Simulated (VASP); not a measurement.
Here is a VASP 6.6.1 calculation.

Contents of INCAR:

```
  PREC = Accurate
  ENCUT = 520
  EDIFF = 1E-6
  ISMEAR = -1
  SIGMA = 0.1
  LREAL = False
  LASPH = True
  NELM = 80
  ALGO = Normal
  ISIF = 2
  LWAVE = False
  LCHARG = False
  GGA = PE
  NBANDS = 26
```

File KPOINTS:

```
Automatic mesh
0
Gamma
  10 10 10
```

POSCAR

```
Sr2FeCl
1.0
    1.9567720000      3.3892220000      0.0000000000
   -1.9567720000      3.3892220000      0.0000000000
    0.0000000000     -2.2594820000      7.0105840000
Fe Cl Sr
1 1 2
Direct
    0.5000000000      0.5000000000      0.5000000000
    0.0000000000      0.0000000000      0.0000000000
    0.2308000000      0.2308000000      0.6924000000
    0.7692000000      0.7692000000      0.3076000000
```

Potentials or basis: VASP PAW PBE potentials, release 64 (Fe, Cl, Sr_sv).

The run is started by

```console
$ cat potpaw_PBE.64/Fe/POTCAR potpaw_PBE.64/Cl/POTCAR potpaw_PBE.64/Sr_sv/POTCAR > POTCAR
$ mpirun -np 1 vasp_std > vasp.out
```

(1) Predict the band gap on the k mesh.

(2) What does it give for the largest force?

(3) Estimate the pressure.

Answers

(1) zero (an odd number of electrons rules out a gap without spin polarisation).

(2) 3.061 eV/Å.

(3) 14.5 GPa.

Caveat: the cell stands under pressure; an odd number of electrons without spin polarisation forces a metal; a magnetic or distorted state may lie lower; the run has no spin polarisation.

Cost: the PBE single point behind this (4 atoms in its input) needed 4.6 min of wall time on one MPI rank of Intel Xeon Platinum 8375C (Ice Lake). The host was shared with other jobs.
